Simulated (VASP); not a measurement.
Cr:

```xyz
2
Lattice="2.8840 0.0000 0.0000 0.0000 2.8840 0.0000 0.0000 0.0000 2.8840" Properties=species:S:1:pos:R:3 pbc="T T T"
Cr    0.0000    0.0000    0.0000
Cr    1.4420    1.4420    1.4420
```

- Program: VASP 6.6.1
- Task: relaxation of volume and atoms at fixed shape
- Functional: LDA
- Potentials or basis: VASP PAW LDA potentials, release 64 (Cr_pv)
- Cutoff: 600 eV
- k mesh: 18 × 18 × 18
- Occupations: methfessel-paxton, width 0.1 eV
- Spin: collinear spin, antiferromagnetic start
- Starting moments: [1.0, -1.0] μB

At the start: pressure -24.7 GPa; volume 11.99 Å³/atom.

How do energy, volume and symmetry change on relaxing?

Over 7 steps the energy falls by 97.7 meV/atom and the volume is 10.84 Å³/atom (-9.6 %); space group Im-3m (No. 229, to 0.1 Å) before and after; moment 0.00 μB per cell.

The path:
```csv
step,energy change (eV),largest force (eV/Å),pressure (GPa),volume (Å³)
1,0.0000,0.0000,-24.69,23.99
2,0.5521,0.0000,78.61,18.13
3,-0.1946,0.0000,-1.77,21.80
4,-0.1953,0.0000,-0.32,21.70
5,-0.1953,0.0000,0.40,21.65
6,-0.1952,0.0000,-0.82,21.73
7,-0.1953,0.0000,0.13,21.67
```

Final structure:
```
CELL_PARAMETERS angstrom
2.78812 0.00000 0.00000
0.00000 2.78812 0.00000
0.00000 0.00000 2.78812
ATOMIC_POSITIONS crystal
Cr 0.00000 0.00000 0.00000
Cr 0.50000 0.50000 0.50000
```

Caveat: the moments typed at the start vanished in this run.

Run time: the LDA cell relaxation behind this (2 atoms in its input) took 16 min of wall time on one MPI rank of virtual AMD Turin. Launch command: `mpirun -np 1 vasp_std > vasp.out`. The host was shared with other jobs.
